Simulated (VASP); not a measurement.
# Cl (Cmce) in VASP: settings compared

The runs below take Cl through single point, relaxation of cell and atoms, with BLYP, revPBE.

Everything below comes from runs of VASP 6.6.1. Logs are shortened: lines on timing, memory, paths and dates and some standing lists are left out, and cuts for length are marked.

## (1) The cell of the first run

The structure is orthorhombic, space group Cmce (No. 64). The conventional cell has a = 6.290 Å, b = 4.500 Å, c = 8.210 Å, α = 90.00°, β = 90.00°, γ = 90.00°. Within 2.7 Å of Cl (site symmetry m) lie 1 Cl at 2.02 Å.

## (2) Single point, BLYP

INCAR

```
  PREC = Accurate
  ENCUT = 520
  EDIFF = 1E-6
  ISMEAR = -1
  SIGMA = 0.05
  LREAL = F
  LASPH = T
  NELM = 80
  ALGO = Normal
  ISIF = 2
  LWAVE = F
  LCHARG = F
  GGA = B5
  ALDAX = 1.0
  AGGAX = 1.0
  AGGAC = 1.0
  ALDAC = 0.0
  NBANDS = 22
```

KPOINTS

```
regular mesh
0
Gamma
  7 7 4
```

POSCAR

```
Cl
1.0
    3.1450000000     -2.2500000000      0.0000000000
    3.1450000000      2.2500000000      0.0000000000
    0.0000000000      0.0000000000      8.2100000000
Cl
4
Direct
    0.3700000000      0.6300000000      0.4000000000
    0.1300000000      0.8700000000      0.9000000000
    0.6300000000      0.3700000000      0.6000000000
    0.8700000000      0.1300000000      0.1000000000
```

Potentials or basis: VASP PAW PBE potentials, release 64 (Cl).

Command:

```sh
> cat potpaw_PBE.64/Cl/POTCAR > POTCAR
> mpirun -np 1 vasp_std > vasp.out
```

OUTCAR:

```text
PREC = Accurate
   ENCUT = 520
   EDIFF = 1E-6
   ISMEAR = -1
   LREAL = F
   LASPH = T
   NELM = 80
   ISIF = 2
   GGA = B5

 ion  position               nearest neighbor table
   1  0.370  0.630  0.400-   3 2.02
   2  0.130  0.870  0.900-   4 2.02
   3  0.630  0.370  0.600-   1 2.02
   4  0.870  0.130  0.100-   2 2.02

  LATTYP: Found a base centered orthorhombic cell.
 ALAT       =     4.5000000000
 B/A-ratio  =     1.3977777778
 C/A-ratio  =     1.8244444444

  Lattice vectors:

 A1 = (  -3.1450000000,  -2.2500000000,   0.0000000000)
 A2 = (   3.1450000000,  -2.2500000000,   0.0000000000)
 A3 = (   0.0000000000,   0.0000000000,   8.2100000000)

Analysis of symmetry for initial positions (statically):
=====================================================================
 Subroutine PRICEL returns:
 Original cell was already a primitive cell.

 Routine SETGRP: Setting up the symmetry group for a
 base centered orthorhombic supercell.

 Subroutine GETGRP returns: Found  8 space group operations
 (whereof  4 operations were pure point group operations)
 out of a pool of  8 trial point group operations.

The static configuration has the point symmetry C_2h.
 The point group associated with its full space group is D_2h.

Analysis of symmetry for dynamics (positions and initial velocities):
=====================================================================
 Subroutine PRICEL returns:
 Original cell was already a primitive cell.

 Routine SETGRP: Setting up the symmetry group for a
 base centered orthorhombic supercell.

 Subroutine GETGRP returns: Found  8 space group operations
 (whereof  4 operations were pure point group operations)
 out of a pool of  8 trial point group operations.

The dynamic configuration has the point symmetry C_2h.
 The point group associated with its full space group is D_2h.

 Subroutine INISYM returns: Found  8 space group operations
 (whereof  4 operations are pure point group operations),
 and found     1 'primitive' translations

----------------------------------------------------------------------------------------

                                     Primitive cell

  volume of cell :     116.1920

  direct lattice vectors                    reciprocal lattice vectors
     3.145000000 -2.250000000  0.000000000     0.158982512 -0.222222222  0.000000000
     3.145000000  2.250000000  0.000000000     0.158982512  0.222222222  0.000000000
     0.000000000  0.000000000  8.210000000     0.000000000  0.000000000  0.121802680

  length of vectors
     3.866978795  3.866978795  8.210000000     0.273236445  0.273236445  0.121802680

  position of ions in fractional coordinates (direct lattice)
     0.370000000  0.630000000  0.400000000
     0.130000000  0.870000000  0.900000000
     0.630000000  0.370000000  0.600000000
     0.870000000  0.130000000  0.100000000

  ion indices of the primitive-cell ions
   primitive index   ion index
                 1           1
                 2           2
                 3           3
                 4           4

----------------------------------------------------------------------------------------

 KPOINTS: regular mesh

Automatic generation of k-mesh.
 Grid dimensions read from file:
 generate k-points for:    7    7    4

 Generating k-lattice:

  Cartesian coordinates                     Fractional coordinates (reciprocal lattice)
     0.022711787 -0.031746032  0.000000000     0.142857143  0.000000000  0.000000000
     0.022711787  0.031746032  0.000000000     0.000000000  0.142857143  0.000000000
     0.000000000  0.000000000  0.030450670     0.000000000  0.000000000  0.250000000

  Length of vectors
     0.039033778  0.039033778  0.030450670

  Shift w.r.t. Gamma in fractional coordinates (k-lattice)
     0.000000000  0.000000000  0.000000000

 Subroutine IBZKPT returns following result:
 ===========================================

 Found     48 irreducible k-points:

 Following reciprocal coordinates:
            Coordinates               Weight
  0.000000  0.000000  0.000000      1.000000
  0.142857  0.000000  0.000000      4.000000
  0.285714 -0.000000  0.000000      4.000000
  0.428571 -0.000000  0.000000      4.000000
  0.142857  0.142857  0.000000      2.000000
  0.285714  0.142857  0.000000      4.000000
[... 16 lines left out ...]
  0.428571  0.142857  0.250000      8.000000
 -0.428571  0.142857  0.250000      8.000000
 [... further k-points ...]
   k-points           NKPTS =     48   k-points in BZ     NKDIM =     48   number of bands    NBANDS=     22
   number of dos      NEDOS =    301   number of ions     NIONS =      4
   total plane-waves  NPLWV =  57600
   dimension x,y,z NGX =    30 NGY =   30 NGZ =   64
   dimension x,y,z NGXF=    60 NGYF=   60 NGZF=  128
   ions per type =               4
   NGX,Y,Z   is equivalent  to a cutoff of  12.90, 12.90, 12.96 a.u.
   NGXF,Y,Z  is equivalent  to a cutoff of  25.79, 25.79, 25.92 a.u.
 SYSTEM =  unknown system
   PREC   = accura    normal or accurate (medium, high low for compatibility)
   ISTART =      0    job   : 0-new  1-cont  2-samecut
   ICHARG =      2    charge: 1-file 2-atom 10-const
   ISPIN  =      1    spin polarized calculation?
   LNONCOLLINEAR =      F non collinear calculations
   LSORBIT =      F    spin-orbit coupling
   LASPH  =      T    aspherical Exc in radial PAW
   ENCUT  =  520.0 eV  38.22 Ry    6.18 a.u.   7.19  7.19 15.27*2*pi/ulx,y,z
   NELM   =     80;   NELMIN=  2; NELMDL= -5     # of ELM steps
   EDIFF  = 0.1E-05   stopping-criterion for ELM
   LREAL  =      F    real-space projection
   EDIFFG = 0.1E-04   stopping-criterion for IOM
   NSW    =      0    number of steps for IOM
   IBRION =     -1    ionic relax: 0-MD 1-quasi-New 2-CG
   NFREE  =      0    steps in history (QN), initial steepest desc. (CG)
   ISIF   =      2    stress and relaxation
   ISYM   =      2    0-nonsym 1-usesym 2-fastsym
   POTIM  = 0.5000    time-step for ionic-motion
   TEBEG  =    0.0;   TEEND  =   0.0 temperature during run
   PSTRESS=    0.0 pullay stress
   NELECT =      28.0000    total number of electrons
   NUPDOWN=      -1.0000    fix difference up-down
   EMIN   =  10.00;   EMAX   =-10.00  energy-range for DOS
   EFERMI =   0.00;   METHOD = LEGACY
   ISMEAR =    -1;   SIGMA  =   0.05  broadening in eV -4-tet -1-fermi 0-gaus
   EFERMI_NEDOS =   21; number of points for ismear=-14 and -15
   IALGO  =     38    algorithm
   IMIX   =      4    mixing-type and parameters
     AMIX     =   0.40;   BMIX     =  1.00
     AMIX_MAG =   1.60;   BMIX_MAG =  1.00
  volume/ion in A,a.u.               =      29.05       196.03
  Fermi-wavevector in a.u.,A,eV,Ry     =   1.018753  1.925163 14.120900  1.037857
  Thomas-Fermi vector in A             =   2.152228
   LORBIT       =      0    0 simple, 1 ext, 2 COOP (PROOUT), +10 PAW based schemes
   GGA     = B5    functional components
   LHFCALC =     F    Hartree Fock is set to
   AEXX    =    0.0000 exact exchange contribution
   IVDW    =     0    specifies the selected vdW correction
   LEPSILON=     F    determine dielectric tensor
   LRPA    =     F    only Hartree local field effects (RPA)
 non-spin polarized calculation
  energy-cutoff  :      520.00
  volume of cell :      116.19
 maximum number of plane-waves:      3157
 NGX is ok and might be reduce to    30

 number of electron      27.9999999 magnetization

 Free energy of the ion-electron system (eV)
  ---------------------------------------------------
  ext. energy  EPLUGINS =         0.00000000
  ---------------------------------------------------
  free energy    TOTEN  =        -6.21369724 eV

  energy without entropy =       -6.21369724  energy(sigma->0) =       -6.21369724

 E-fermi :   0.7508     XC(G=0):  -7.4656

 val. band max:       -0.3798030729   @ k =  -0.4286   0.4286   0.0000
 cond. band min:       2.1245981330   @ k =   0.1429   0.0000   0.0000
 fundamental gap:      2.5044012060
 Fermi energy:         0.7507786376

 k-point     1 :       0.0000    0.0000    0.0000
  band No.  band energies     occupation
      1     -16.8873      2.00000
      2     -16.6828      2.00000
      3     -12.9474      2.00000
      4     -12.4091      2.00000
      5      -5.6188      2.00000
      6      -4.8156      2.00000
[... 14 lines left out ...]
     21       9.8750      0.00000
     22      10.1657      0.00000

 k-point     2 :       0.1429    0.0000    0.0000
  band No.  band energies     occupation
      1     -16.8514      2.00000
      2     -16.6654      2.00000
      3     -12.9240      2.00000
      4     -12.4423      2.00000
      5      -5.6140      2.00000
      6      -4.8586      2.00000
[... 14 lines left out ...]
     21       9.7726      0.00000
     22      10.2500      0.00000

 k-point     3 :       0.2857   -0.0000    0.0000
  band No.  band energies     occupation
      1     -16.7628      2.00000
      2     -16.6314      2.00000
      3     -12.8602      2.00000
      4     -12.5324      2.00000
      5      -5.5819      2.00000
      6      -5.0018      2.00000
[... 14 lines left out ...]
     21      10.0148      0.00000
     22      10.7428      0.00000

 k-point     4 :       0.4286   -0.0000    0.0000
  band No.  band energies     occupation
      1     -16.6702      2.00000
      2     -16.6225      2.00000
      3     -12.7665      2.00000
      4     -12.6513      2.00000
      5      -5.4675      2.00000
      6      -5.2427      2.00000
[... 14 lines left out ...]
     21      10.3750      0.00000
     22      11.0167      0.00000

 k-point     5 :       0.1429    0.1429    0.0000
  band No.  band energies     occupation
      1     -16.8452      2.00000
      2     -16.6510      2.00000
      3     -12.9163      2.00000
      4     -12.4144      2.00000
      5      -5.5941      2.00000
      6      -4.8538      2.00000
[... 14 lines left out ...]
     21      10.3533      0.00000
     22      10.3707      0.00000

 k-point     6 :       0.2857    0.1429    0.0000
  band No.  band energies     occupation
      1     -16.7804      2.00000
      2     -16.6144      2.00000
      3     -12.8711      2.00000
      4     -12.4551      2.00000
      5      -5.5668      2.00000
      6      -4.9285      2.00000
[... 14 lines left out ...]
     21       9.9328      0.00000
     22      10.3867      0.00000

 k-point     7 :       0.4286    0.1429    0.0000
  band No.  band energies     occupation
      1     -16.6950      2.00000
      2     -16.5912      2.00000
      3     -12.8035      2.00000
      4     -12.5570      2.00000
      5      -5.5055      2.00000
      6      -5.1016      2.00000
[... 324 lines left out ...]
      6      -5.2279      2.00000
[... 14 lines left out ...]
     21      10.0042      0.00000
     22      10.7725      0.00000

 k-point    21 :       0.1429    0.1429    0.2500
  band No.  band energies     occupation
      1     -16.8188      2.00000
      2     -16.6817      2.00000
      3     -12.8432      2.00000
      4     -12.4887      2.00000
      5      -5.5030      2.00000
      6      -4.9894      2.00000
[... 14 lines left out ...]
     21      10.2703      0.00000
     22      10.4627      0.00000

 k-point    22 :       0.2857    0.1429    0.2500
  band No.  band energies     occupation
      1     -16.7576      2.00000
      2     -16.6403      2.00000
      3     -12.8104      2.00000
      4     -12.5165      2.00000
      5      -5.4866      2.00000
      6      -5.0395      2.00000
[... 14 lines left out ...]
     21      10.0688      0.00000
     22      10.4778      0.00000

 k-point    23 :       0.4286    0.1429    0.2500
  band No.  band energies     occupation
      1     -16.6803      2.00000
      2     -16.6070      2.00000
      3     -12.7677      2.00000
      4     -12.5934      2.00000
      5      -5.4377      2.00000
      6      -5.1396      2.00000
[... 14 lines left out ...]
     21      10.1006      0.00000
     22      10.3004      0.00000

 k-point    24 :      -0.4286    0.1429    0.2500
  band No.  band energies     occupation
      1     -16.6335      2.00000
      2     -16.6207      2.00000
      3     -12.7155      2.00000
      4     -12.6905      2.00000
      5      -5.3197      2.00000
      6      -5.2944      2.00000
[... 14 lines left out ...]
     21      10.2003      0.00000
     22      10.4989      0.00000

 [... further k-points ...]
[... 5 lines left out ...]
  --------------------------------------------------------------------------------------
  -------------------------------------------------------------------------------------
  Total        1.3429168      1.1997869      1.5280910      0.0000000     -0.0000000      0.0000000
  in kB       18.5175439     16.5439181     21.0709189      0.0000000     -0.0000000      0.0000000
  external PRESSURE =      18.7107936 kB  Pullay stress =       0.0000000 kB

 VOLUME and BASIS-vectors are now :
 -----------------------------------------------------------------------------
  energy-cutoff  :      520.00
  volume of cell :      116.19
      direct lattice vectors                 reciprocal lattice vectors
     3.145000000 -2.250000000  0.000000000     0.158982512 -0.222222222  0.000000000
     3.145000000  2.250000000  0.000000000     0.158982512  0.222222222  0.000000000
     0.000000000  0.000000000  8.210000000     0.000000000  0.000000000  0.121802680

 POSITION                                       TOTAL-FORCE (eV/Angst)
 -----------------------------------------------------------------------------------
      3.14500      0.58500      3.28400         0.000000      0.134388     -0.343560
      3.14500      1.66500      7.38900         0.000000     -0.134388     -0.343560
      3.14500     -0.58500      4.92600         0.000000     -0.134388      0.343560
      3.14500     -1.66500      0.82100         0.000000      0.134388      0.343560
 -----------------------------------------------------------------------------------
    total drift:                                0.000000     -0.000000      0.000000

  FREE ENERGIE OF THE ION-ELECTRON SYSTEM (eV)
  ---------------------------------------------------
  free  energy   TOTEN  =        -6.2136972401 eV

  energy  without entropy=       -6.2136972400  energy(sigma->0) =       -6.21369724
```

Wall time 90 s (1 thread of Intel Xeon Platinum 8488C (Sapphire Rapids), shared host); peak memory 0.25 GiB.

What came out:

```yaml
Free_energy: -6.2137 eV
Pressure: 1.9 GPa
Largest_force: 0.369 eV/Å
Band_gap_on_the_k_mesh: 2.50 eV (least direct gap 2.56 eV)
```

Forces in eV/Å, atoms in the order of the input:
```
Cl   0.000  0.134 -0.344
Cl   0.000 -0.134 -0.344
Cl   0.000 -0.134  0.344
Cl   0.000  0.134  0.344
```

Stress tensor (GPa, compression positive):
```
1.85 0.00 0.00
0.00 1.65 0.00
0.00 0.00 2.11
```

Levels at points of the mesh, in eV from the valence-band top:
| k point | band 11 | band 12 | band 13 | band 14 | band 15 | band 16 | band 17 | band 18 |
| --- | --- | --- | --- | --- | --- | --- | --- | --- |
| (0.00, 0.00, 0.00) | -0.69 | -0.40 | -0.14 | -0.05 | 2.50 | 3.08 | 6.97 | 7.61 |
| (0.00, 0.00, 0.50) | -0.64 | -0.64 | -0.10 | -0.10 | 2.71 | 2.71 | 7.53 | 7.53 |

Caveat: this functional lacks dispersion, which holds the molecules together, so the pressure and a relaxed volume are unreliable; the PAW data sets were made with another functional, which shifts forces and pressure a little. A k mesh can miss the band edges.

## (3) Single point, BLYP

This run uses another cell than the first one, of 55.22 Å³/atom.

INCAR

```
PREC = Accurate ; ENCUT = 520
EDIFF = 1E-6 ; ISMEAR = -1
SIGMA = 0.05 ; LREAL = F
LASPH = T ; NELM = 80
ALGO = Normal ; ISIF = 2
LWAVE = F ; LCHARG = F
GGA = B5 ; ALDAX = 1.0
AGGAX = 1.0 ; AGGAC = 1.0
ALDAC = 0.0 ; NBANDS = 22
```

KPOINTS is that of step 2.

POSCAR

```
Cl
1.0
    5.5724935053     -2.3033022426      0.0000000000
    5.5724935053      2.3033022426      0.0000000000
    0.0000000000      0.0000000000      8.6049614478
Cl
4
Direct
    0.3943791908      0.6056208092      0.3948562015
    0.1056208092      0.8943791908      0.8948562015
    0.6056208092      0.3943791908      0.6051437985
    0.8943791908      0.1056208092      0.1051437985
```

Potentials or basis: VASP PAW PBE potentials, release 64 (Cl).

Command:

```sh
> cat potpaw_PBE.64/Cl/POTCAR > POTCAR
> mpirun -np 1 vasp_std > vasp.out
```

It took 3.5 min on 1 thread of Intel Xeon Platinum 8488C (Sapphire Rapids), shared host; peak memory 0.45 GiB.

Results (log left out):

* Free energy: -6.4649 eV
* Pressure: -0.2 GPa
* Largest force: 0.164 eV/Å
* Band gap on the k mesh: 2.26 eV

Forces in eV/Å, atoms in the order of the input:
```
Cl   0.000 -0.075  0.146
Cl   0.000  0.075  0.146
Cl   0.000  0.075 -0.146
Cl   0.000 -0.075 -0.146
```

Stress tensor (GPa, compression positive):
```
-0.04  0.00  0.00
 0.00 -0.18  0.00
 0.00  0.00 -0.45
```

Levels at points of the mesh, in eV from the valence-band top:
| k point | band 11 | band 12 | band 13 | band 14 | band 15 | band 16 | band 17 | band 18 |
| --- | --- | --- | --- | --- | --- | --- | --- | --- |
| (0.00, 0.00, 0.00) | -0.63 | -0.40 | -0.09 | 0.00 | 2.26 | 2.85 | 6.00 | 7.24 |
| (0.00, 0.00, 0.50) | -0.42 | -0.42 | -0.19 | -0.19 | 2.52 | 2.52 | 6.55 | 6.55 |

Caveat: this functional lacks dispersion, which holds the molecules together, so the pressure and a relaxed volume are unreliable; the PAW data sets were made with another functional, which shifts forces and pressure a little. A k mesh can miss the band edges.

## (4) Single point, revPBE

This run uses another cell than the first one, of 57.51 Å³/atom.

INCAR

```
PREC = Accurate
ENCUT = 520
EDIFF = 1E-6
ISMEAR = -1
SIGMA = 0.05
LREAL = False
LASPH = True
NELM = 60
ALGO = Normal
ISIF = 2
LWAVE = False
LCHARG = False
GGA = RE
NBANDS = 22
```

KPOINTS

```
Automatic mesh
0
Gamma
  7 7 4
```

POSCAR

```
Cl
1.0
    4.2047648058     -2.8341948751      0.0000000000
    4.2047648058      2.8341948751      0.0000000000
    0.0000000000      0.0000000000      9.6516954932
Cl
4
Direct
    0.4147504018      0.5852495982      0.4085367812
    0.0852495982      0.9147504018      0.9085367812
    0.5852495982      0.4147504018      0.5914632188
    0.9147504018      0.0852495982      0.0914632188
```

Command:

```sh
> cat potpaw_PBE.64/Cl/POTCAR > POTCAR
> mpirun -np 1 vasp_std > vasp.out
```

Run time: 2.8 min. Hardware: 1 thread of Intel Xeon Platinum 8488C (Sapphire Rapids), shared host; peak memory 0.4 GiB.

Results (log left out):

```
Free energy            : -6.8805 eV
Pressure               : -0.2 GPa
Largest force          : 0.203 eV/Å
Band gap on the k mesh : 2.76 eV (least direct gap 2.78 eV)
```

Forces in eV/Å, atoms in the order of the input:
```
Cl   0.000 -0.097  0.179
Cl   0.000  0.097  0.179
Cl   0.000  0.097 -0.179
Cl   0.000 -0.097 -0.179
```

Stress tensor (GPa, compression positive):
```
 0.01  0.00  0.00
 0.00 -0.14  0.00
 0.00  0.00 -0.46
```

Levels at points of the mesh, in eV from the valence-band top:
| k point | band 11 | band 12 | band 13 | band 14 | band 15 | band 16 | band 17 | band 18 |
| --- | --- | --- | --- | --- | --- | --- | --- | --- |
| (0.00, 0.00, 0.00) | -0.18 | -0.04 | -0.02 | -0.02 | 2.76 | 3.12 | 6.04 | 7.07 |
| (0.00, 0.00, 0.50) | -0.11 | -0.11 | -0.03 | -0.03 | 2.92 | 2.92 | 6.53 | 6.53 |

Caveat: this functional lacks dispersion, which holds the molecules together, so the pressure and a relaxed volume are unreliable; the PAW data sets were made with another functional, which shifts forces and pressure a little; this functional lacks dispersion, which binds layers or chains, so the pressure and a relaxed spacing across them are unreliable. A k mesh can miss the band edges.

(Continued in part 2 of 2.)
